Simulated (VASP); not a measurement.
NaBeSi: single point with PBE

The system is NaBeSi.

```
Si Be Na
1.0
     3.87797    0.01980   -0.03183
    -1.92184    3.31433   -0.04639
    -0.07159   -0.16181    8.84138
Si Be Na
2 2 2
Direct
  0.30054 0.74036 0.25611
  0.60253 0.30511 0.72446
  0.27613 0.67542 0.71175
  0.73034 0.42915 0.25189
  0.00844 0.01642 0.01969
  0.01309 0.06543 0.52728
```

```json
{
  "Program": "VASP 6.6.1",
  "Task": "single point",
  "Functional": "PBE",
  "Potentials or basis": "VASP PAW PBE potentials, release 64 (Si, Be, Na_pv)",
  "Cutoff": "600 eV",
  "k mesh": "5 × 5 × 2, shifted",
  "Occupations": "fermi-dirac, width 0.1 eV",
  "Spin": "no spin polarisation",
  "Dipole correction": "no",
  "Further INCAR settings": "ALGO = Normal; EDIFF = 1e-06; NBANDS = 22"
}
```

| Property | Result |
| --- | --- |
| Pressure | 3.9 GPa |
| Largest force | 3.629 eV/Å |
| Band gap on the k mesh | zero (bands 13 and 14 overlap by 1.77 eV) |

Forces in eV/Å, atoms in the order of the input:
```
Si   3.169  1.755  0.225
Si   0.364  1.575  0.747
Be   0.142 -0.905  0.764
Be  -2.911 -1.970  0.207
Na  -0.260  0.171 -0.568
Na  -0.504 -0.626 -1.375
```

Stress tensor (GPa, compression positive):
```
4.67 4.39 1.46
4.39 4.70 1.29
1.46 1.29 2.23
```

Levels at points of the mesh, in eV from the Fermi level:
| k point | band 11 | band 12 | band 13 | band 14 | band 15 | band 16 |
| --- | --- | --- | --- | --- | --- | --- |
| (0.00, 0.50, 0.00) | -0.77 | -0.56 | -0.39 | 0.07 | 1.89 | 2.79 |
| (0.00, 0.50, 0.50) | -0.52 | -0.45 | -0.26 | 0.11 | 1.53 | 1.89 |

It took 69 s on 1 thread of Intel(R) Xeon(R) Processor (Emerald Rapids), with other jobs on the host, peak memory 0.28 GiB.

Caveat: the k points lie up to 0.38 Å⁻¹ apart, too coarse for converged energies and pressures of a metal; forces of over 1 eV/Å act on the atoms, so gaps and moduli don't describe the material at rest.
